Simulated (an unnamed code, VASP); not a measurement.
## Ir: VASP beside the unnamed code

```
Ir
1.0
     0.00000    1.90609    1.90609
     1.90609    0.00000    1.90609
     1.90609    1.90609    0.00000
Ir
1
Direct
  0.00000 0.00000 0.00000
```

Alike in both runs: task single point; functional LDA; k mesh 14 × 14 × 14; no spin polarisation.

|  | VASP | unnamed code |
| --- | --- | --- |
| version | VASP 6.6.1 | unnamed code |
| potentials or method | VASP PAW LDA potentials, release 64 (Ir), cutoff 520 eV | plane waves (420 eV) with PAW, scalar-relativistic |
| occupations | methfessel-paxton of order 1, width 0.6 eV | cold, width 0.6 eV |
| valence electrons in the cell | 9 | 17 |

```tsv
	VASP	unnamed code	unnamed code less VASP
pressure (GPa)	2.2	0.0	-2.22
```

LDA's correlation is that of Perdew and Zunger in VASP and of Perdew and Wang (1992) in the unnamed code. VASP's potentials hold 9 valence electrons a cell and the unnamed code's 17, so a difference there can come from the potentials and not from the codes.

Neither program's run includes spin-orbit coupling.

Cost of the runs:

- unnamed code: 0.6 s of wall time on 2 threads of an Arm Neoverse V2, started by `dft run input.yaml --threads 2 --pin off --max-ram 5120MiB --backend cpu --events-out ev --progress --plain --runs-dir out`.

Each run was timed once on a host shared with other jobs, which can slow it. A time includes anything else that the run computed. The unnamed code was a development build. These times show the scale of the cost.
